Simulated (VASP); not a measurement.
A run of VASP 6.6.1 is set up as follows.

Contents of INCAR:

```
SYSTEM = BeIn31O47
  PREC = Accurate
  ENCUT = 520
  EDIFF = 1E-6
  ISMEAR = -1
  SIGMA = 0.01
  LREAL = Auto
  LASPH = .True.
  NELM = 120
  ALGO = Normal
  ISIF = 2
  LWAVE = .False.
  LCHARG = .False.
  GGA = PE
  NBANDS = 388
  NELECT = 686.0
  GGA_COMPAT = .False.
```

The input KPOINTS:

```
regular mesh
0
Gamma
  1 1 1
  0 0 0
```

Contents of POSCAR:

```
BeIn31O47
1.0
   10.2885650300      0.0000000000      0.0000000000
    0.0000000000     10.2885650300      0.0000000000
    0.0000000000      0.0000000000     10.2885650300
In Be O
31 1 47
Direct
    0.0093603918      0.7360645511      0.5299029538
    0.5027128647      0.2527166804      0.0295841062
   -0.0187973735      0.2334309977      0.4752340084
    0.5030661696      0.7522229755      0.9632294660
    0.2558130305      0.7445906186      0.2518210258
    0.7440645005      0.2493257313      0.7508074233
    0.2439962223      0.2574036313      0.7474971464
    0.7526897072      0.7490274861      0.2502036963
    0.0329822477      0.5065245722      0.2505122913
    0.5329875434      0.0018647887      0.7447676112
    0.4701643024     -0.0034660810      0.2468643579
    0.9659230389      0.4999781782      0.7537934569
    0.0009218973      0.7517754884      0.0348279861
    0.4960898809      0.2543884392      0.5293802376
   -0.0012212587      0.2497635960      0.9675056697
    0.4953127074      0.7439786771      0.4632506075
    0.2493163033      0.0365970375      0.4992572808
    0.7500289863      0.5361841019     -0.0028742589
    0.0306343012     -0.0023992656      0.7500431768
    0.5393367281      0.5020498957      0.2467785345
    0.2502454903      0.7549346267      0.7498400387
    0.7514314171      0.2483506682      0.2474795069
    0.2567289989      0.2402975529      0.2358017851
    0.7504375953      0.7490658782      0.7480500903
    0.4592843595      0.5041339570      0.7466047965
    0.9688768036     -0.0021828117      0.2497156788
    0.2524686380      0.4702267990      0.0021031116
    0.7488594355      0.9567556769      0.5007399948
    0.2517691235      0.9655161795     -0.0033691773
    0.7504219468      0.4654791009      0.5011251797
    0.7505257514      0.0326652939     -0.0016157744
    0.2483310348      0.5443727073      0.5759370702
    0.3881539348      0.1591567916      0.3778836979
    0.8904076490      0.6560343430      0.8835462451
    0.6555050175      0.8842645183      0.8856048412
    0.3452934388      0.6220110367      0.8901806008
    0.8413889570      0.1072946516      0.3869438535
    0.1052904848      0.1530772266      0.6175197398
    0.6168613389      0.6569842325      0.1121226329
    0.3507043975      0.1156549039      0.1025693084
    0.8504096513      0.6133132251      0.6121040186
    0.3708390809      0.6466430431      0.6082640273
    0.8925392388      0.1548945840      0.1181239557
    0.1164444212      0.1279142423      0.3466958696
    0.6159895944      0.6103642230      0.8393364842
    0.3993229365      0.6226356135      0.3269229470
    0.8808393565      0.1101993326      0.8449893619
    0.3829974334      0.8931914191      0.8391999249
    0.8981315638      0.3819610401      0.3509362083
    0.3922293331      0.8477378502      0.1123745631
    0.8824224733      0.3423838008      0.6206437906
    0.1136126366      0.3912879967      0.8562102659
    0.6200998858      0.8870047449      0.3445075178
    0.1224008398      0.8903342666      0.1594682053
    0.6051541670      0.3895531581      0.6506308684
    0.1269125477      0.6112625990      0.4012625656
    0.6081101671      0.1546979579      0.8805112252
    0.1102128428      0.8470329900      0.8832621433
    0.6165793754      0.3439027687      0.3807863379
    0.3438598084      0.8877146593      0.3876405493
    0.8422867499      0.3820043892      0.8892613278
    0.3088326692      0.4009272418      0.6025545819
    0.8478063729      0.8835258341      0.1103816710
    0.1548377247      0.6206338767      0.1112493333
    0.6531784540      0.1155322435      0.6067456425
    0.1264119920      0.6022049705      0.6618820001
    0.6192615765      0.1103762280      0.1523309612
    0.3880272894      0.3491665737      0.8786452701
    0.9009710269      0.8368526587      0.3809698426
    0.1527867098      0.8814161133      0.6069949484
    0.6571382870      0.3830947259      0.1095576494
    0.1536481517      0.1195561282      0.8885941794
    0.6622803064      0.6152625737      0.3901954246
    0.3799176064      0.1209384396      0.6507988218
    0.8838967313      0.6096054194      0.1549513460
    0.3842136380      0.3883765120      0.1532467351
    0.8823852475      0.8851112836      0.6521552792
    0.1128875598      0.3488200725      0.1314263939
    0.6043536666      0.8391058398      0.6153789165
```

Potentials or basis: VASP PAW PBE potentials, release 64 (In_d, Be, O).

Run with:

```bash
$ cat potpaw_PBE.64/In_d/POTCAR potpaw_PBE.64/Be/POTCAR potpaw_PBE.64/O/POTCAR > POTCAR
$ mpirun -np 1 vasp_gam > vasp.out
```

(1) What does it give for the largest force?

## Answers

(1) 0.429 eV/Å.

Caveat: the k points lie up to 0.61 Å⁻¹ apart; the cell carries a net charge on a neutralising background, which shifts energy and pressure.

The PBE single point behind this (79 atoms in its input) took 15 min (wall time) on one MPI rank of AMD EPYC 7R43 (Zen 3). The host was shared, so the time is rough.
